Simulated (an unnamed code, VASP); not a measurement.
**Cr in VASP and in the unnamed code**

```
Cr
1.0
     3.81112    0.00000    0.00000
     0.00000    3.81112    0.00000
     0.00000    0.00000   25.04976
Cr
6
Direct
  0.50000 0.00000 0.63075
  0.00000 0.50000 0.62698
  0.50000 0.50000 0.68593
  0.00000 0.00000 0.68696
  0.50000 0.00000 0.74550
  0.00000 0.50000 0.74390
```

Alike in both runs: task single point; functional PBE; k mesh 10 × 10 × 1; occupations methfessel-paxton of order 1, width 0.1 eV; no spin polarisation.

|  | VASP | unnamed code |
| --- | --- | --- |
| version | VASP 6.6.1 | unnamed code |
| potentials or method | VASP PAW PBE potentials, release 64 (Cr_pv) | scalar-relativistic, plane waves, PAW |
| plane-wave cutoff (eV) | 400 | 420 |
| valence electrons in the cell | 72 | 84 |

```tsv
	VASP	unnamed code	unnamed code less VASP
gap on the k mesh at the Fermi level (eV)	none	none	-
rms of the force components (eV/Å)	0.181	0.180	-0.0012
```

Atom by atom the forces differ by 0.002 eV/Å (rms over components). A gap of «none» marks a metal or a gap that the smearing closes. VASP's potentials hold 72 valence electrons a cell and the unnamed code's 84, so a difference there can come from the potentials and not from the codes. The unnamed code's warnings: xc potential rough in thin density.

Run times:

|  | VASP | unnamed code |
| --- | --- | --- |
| wall time | not given | 23 s |
| run on | 1 core | 6 threads |
| processor | virtual AMD Turin | Intel Xeon Platinum 8375C (Ice Lake) |
| launch command | `mpirun -np 1 vasp_std > vasp.out` | `dft run input.yaml --threads 6 --pin off --max-ram 17408MiB --backend cpu --events-out ev --progress --plain --runs-dir out` |

Each time is that of a single run on a host shared with other jobs, which can slow it. A run may also have computed things that aren't shown. The unnamed code was a development build.
